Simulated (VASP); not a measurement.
Write the native input for VASP 6.6.1 that does the following.

- Task: single point
- Functional: PBE
- Potentials or basis: VASP PAW PBE potentials, release 64 (Si, O)
- Cutoff: 600 eV
- k mesh: 6 × 6 × 4
- Occupations: gaussian, width 0.05 eV
- Spin: no spin polarisation
- Dipole correction: no
- Further INCAR settings: ALGO = Normal; EDIFF = 1e-06; NBANDS = 34

The structure of SiO2 lies in POSCAR:

```
SiO2
1.0
    5.0201408610      0.0000000000      0.0000000000
   -2.5100704305      4.5649479920      0.0000000000
    0.0000000000      0.0000000000      5.5089608471
Si O
3 6
Direct
    0.4765148385      0.0000000000      0.3333333333
    1.0000000000      0.4765148385      0.6666666667
    0.5234851615      0.5234851615      0.0000000000
    0.4144616106      0.2557761119      0.2054400650
    0.7442238881      0.1586854988      0.5387733983
    0.8413145012      0.5855383894      0.8721067316
    0.2557761119      0.4144616106      0.7945599350
    0.1586854988      0.7442238881      0.4612266017
    0.5855383894      0.8413145012      0.1278932684
```

This cell differs from its parent crystal: strain +0.0500 x Voigt [0, 1, 0, 0, 0, 0].

The input as run:

INCAR

```
SYSTEM = SiO2
  ALGO = Normal
  EDIFF = 1E-6
  ENCUT = 600
  GGA = PE
  GGA_COMPAT = .False.
  ISIF = 2
  ISMEAR = 0
  LASPH = .True.
  LCHARG = .False.
  LREAL = .False.
  LWAVE = .False.
  NBANDS = 34
  NELM = 120
  PREC = Accurate
  SIGMA = 0.05
```

KPOINTS

```
k-points
0
Gamma
  6 6 4
  0 0 0
```

Potentials or basis: VASP PAW PBE potentials, release 64 (Si, O).

The run is started by

```console
$ cat potpaw_PBE.64/Si/POTCAR potpaw_PBE.64/O/POTCAR > POTCAR
$ mpirun -np 1 vasp_std > vasp.out
```

Results of the run:

```
Pressure               : -7.9 GPa
Largest force          : 1.206 eV/Å
Band gap on the k mesh : 5.23 eV (least direct gap 5.53 eV)
```

Caveat: the cell differs from its parent crystal (strain +0.0500 x Voigt [0, 1, 0, 0, 0, 0]); the stress differs along the axes, from -14 to -4 GPa; forces of over 1 eV/Å act on the atoms, so gaps and moduli don't describe the material at rest.

Run time: 8.1 min on 1 thread of Oxide Virtual Turin-like Processor, on a shared host, peak memory 0.33 GiB.
